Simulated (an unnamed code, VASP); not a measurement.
# Two plane-wave programs on Re

```xyz
2
Lattice="2.7608 0.0000 0.0000 -1.3804 2.3909 0.0000 0.0000 0.0000 4.4582" Properties=species:S:1:pos:R:3 pbc="T T T"
Re    0.0000    1.5939    1.1145
Re    1.3804    0.7970    3.3436
```

Alike in both runs: task relaxation of cell and atoms; functional LDA; k mesh 21 × 21 × 12; occupations fermi-dirac, width 0.05 eV; no spin polarisation.

|  | VASP | unnamed code |
| --- | --- | --- |
| version | VASP 6.6.1 | unnamed code |
| potentials or method | VASP PAW LDA potentials, release 64 (Re_sv_GW) | PAW with the unnamed code's default frozen-core files, scalar-relativistic |
| plane-wave cutoff (eV) | 560 | 420 |
| valence electrons in the cell | 30 | 30 |

```csv
,VASP,unnamed code,unnamed code less VASP
relaxed volume (Å³/atom),14.34,14.33,-0.007
relaxed length of the cell vector where the two differ most in proportion (Å),2.738,2.738,-0.0005
```

LDA's correlation is that of Perdew and Zunger in VASP and of Perdew and Wang (1992) in the unnamed code.

Neither program's run includes spin-orbit coupling.

Run times:

- unnamed code: 34 s of wall time on 1 thread of an Arm Neoverse V2, started by `dft run input.yaml --threads 1 --pin off --max-ram 3072MiB --backend cpu --events-out ev --progress --plain --runs-dir out`.

Each run was timed once on a shared host, so it is rough. The unnamed code's time covers its whole relaxation, of 5 steps. The unnamed code was a development build. These times show the scale of the cost.
